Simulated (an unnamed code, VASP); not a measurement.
# Two plane-wave programs on GaSb4

Contents of INCAR:

```
PREC = Accurate
ENCUT = 600
EDIFF = 1E-6
ISMEAR = 0
SIGMA = 0.1
LREAL = False
LASPH = True
NELM = 80
ALGO = Normal
ISIF = 3
LWAVE = False
LCHARG = False
GGA = PE
IBRION = 2
NSW = 100
EDIFFG = -0.01
```

The input KPOINTS:

```
Automatic mesh
0
Gamma
  8 8 8
```

POSCAR

```
GaSb4
1.0
   -3.2859233400      3.2859233400      3.2859233400
    3.2859233400     -3.2859233400      3.2859233400
    3.2859233400      3.2859233400     -3.2859233400
Ga Sb
1 4
Direct
    0.0000000000      0.0000000000      0.0000000000
    0.0000000000      0.0000000000      0.5000000000
    0.0000000000      0.5000000000      0.0000000000
    0.5000000000      0.0000000000      0.0000000000
    0.5000000000      0.5000000000      0.5000000000
```

Input for the unnamed code:

```yaml
crystal:
  lattice:
    - [-3.28592334, 3.28592334, 3.28592334]
    - [3.28592334, -3.28592334, 3.28592334]
    - [3.28592334, 3.28592334, -3.28592334]
  atoms:
    - { symbol: Ga, position: [0.0, 0.0, 0.0] }
    - { symbol: Sb, position: [0.0, 0.0, 0.5] }
    - { symbol: Sb, position: [0.0, 0.5, 0.0] }
    - { symbol: Sb, position: [0.5, 0.0, 0.0] }
    - { symbol: Sb, position: [0.5, 0.5, 0.5] }
basis:
  ecutwfc: 420
kpoints:
  mp_grid: { grid: [8, 8, 8] }
hamiltonian:
  xc: pbe
scf:
  occupations: { method: gaussian, width: 0.1 }
output:
  forces: true
  stress: true
  eigenvalues: true
relax:
  adjacent_minimum: "off"
  f_tol: 0.01
  max_steps: 80
  cell: { stress_tol: 0.05 }
```

Change from the starting cell: species swapped into the CrGa4 type (Im-3m, No. 229).

Alike in both runs: task relaxation of cell and atoms; functional PBE; k mesh 8 × 8 × 8; occupations gaussian, width 0.1 eV; no spin polarisation.

|  | VASP | unnamed code |
| --- | --- | --- |
| version | VASP 6.6.1 | unnamed code |
| potentials or method | VASP PAW PBE potentials, release 64 (Ga_d, Sb) | scalar-relativistic, plane waves, PAW |
| plane-wave cutoff (eV) | 600 | 420 |
| valence electrons in the cell | 33 | 73 |

The unnamed code gave:

- gap on the k mesh at the Fermi level, each at its own relaxed structure (eV): none
- relaxed volume (Å³/atom): 29.76
- relaxed length of the cell vector where the two differ most in proportion (Å): 5.782

Task: Which values does VASP return?

Result: gap on the k mesh at the Fermi level, each at its own relaxed structure (eV): none; relaxed volume (Å³/atom): 29.73; relaxed length of the cell vector where the two differ most in proportion (Å): 5.780.

A gap of «none» marks a metal or a gap that the smearing closes. VASP's potentials hold 33 valence electrons a cell and the unnamed code's 73, so a difference there can come from the potentials and not from the codes.

Spin-orbit coupling is off throughout. Noted on VASP's run: too few bands were computed for a metal, which touches its energy and stress.

Time and hardware:

|  | unnamed code | VASP |
| --- | --- | --- |
| wall time | 112 s | not given |
| run on | 1 thread | 1 core |
| processor | Intel Xeon at 2.5 GHz (Skylake/Cascade Lake) | Intel Xeon Platinum 8259CL (Skylake/Cascade Lake) |
| launch command | `dft run input.yaml --threads 1 --pin off --max-ram 2560MiB --backend cpu --events-out ev --progress --plain --runs-dir out` | `mpirun -np 1 vasp_std > vasp.out` |

Each run was timed once on a host shared with other jobs, which can slow it. The unnamed code's time covers its whole relaxation, of 5 steps. The unnamed code was a development build. These times show the scale of the cost.
